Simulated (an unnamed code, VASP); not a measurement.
**Two plane-wave programs on Ta**

INCAR

```
SYSTEM = Ta
PREC = Accurate ; ENCUT = 520
EDIFF = 1E-6 ; ISMEAR = 0
SIGMA = 0.15 ; LREAL = .FALSE.
LASPH = .TRUE. ; NELM = 60
ALGO = Normal ; ISIF = 2
LWAVE = .FALSE. ; LCHARG = .TRUE.
GGA = PS ; LELF = .TRUE.
LVHAR = .TRUE. ; NBANDS = 12
```

Contents of KPOINTS:

```
Automatic mesh
0
G
  20 20 20
  0 0 0
```

Contents of POSCAR:

```
Ta
1.0
   -1.5852288000      1.5852288000      1.7173312000
    1.5852288000     -1.5852288000      1.7173312000
    1.5852288000      1.5852288000     -1.7173312000
Ta
1
Direct
    0.0000000000      0.0000000000      0.0000000000
```

Input for the unnamed code:

```yaml
crystal:
  lattice:
    - [-1.5852288, 1.5852288, 1.7173312]
    - [1.5852288, -1.5852288, 1.7173312]
    - [1.5852288, 1.5852288, -1.7173312]
  atoms:
    - { symbol: Ta, position: [0.0, 0.0, 0.0] }
basis:
  ecutwfc: 420
kpoints:
  mp_grid: { grid: [20, 20, 20] }
hamiltonian:
  xc: pbesol
scf:
  occupations: { method: gaussian, width: 0.15 }
output:
  forces: true
  stress: true
  eigenvalues: true
```

Change from the starting cell: strain -0.040 along x and y, +0.040 along z, atoms carried along.

Alike in both runs: task single point; functional PBEsol; k mesh 20 × 20 × 20; occupations gaussian, width 0.15 eV; no spin polarisation.

|  | VASP | unnamed code |
| --- | --- | --- |
| version | VASP 6.6.1 | unnamed code |
| potentials or method | VASP PAW PBE potentials, release 64 (Ta_pv) | scalar-relativistic, plane waves, PAW |
| plane-wave cutoff (eV) | 520 | 420 |
| valence electrons in the cell | 11 | 13 |

|  | VASP | unnamed code | unnamed code less VASP |
| --- | --- | --- | --- |
| gap on the k mesh at the Fermi level (eV) | none | none | - |
| pressure (GPa) | 5.9 | 5.6 | -0.24 |
| traceless stress, the component that is largest in VASP (GPa) | -6.32 | -6.33 | -0.013 |

VASP's potentials were made for PBE, not for PBEsol. A gap of «none» marks a metal or a gap that the smearing closes. VASP's potentials hold 11 valence electrons a cell and the unnamed code's 13, so a difference there can come from the potentials and not from the codes.

Neither program's run includes spin-orbit coupling.

How long it took:

- unnamed code: 13 s of wall time on 1 thread of an Intel Xeon at 2.5 GHz (Skylake/Cascade Lake), started by `dft run input.yaml --threads 1 --pin off --max-ram 2560MiB --backend cpu --events-out ev --progress --plain --runs-dir out`.

Each run was timed once on a host shared with other jobs, which can slow it. A time includes anything else that the run computed. The unnamed code was a development build.
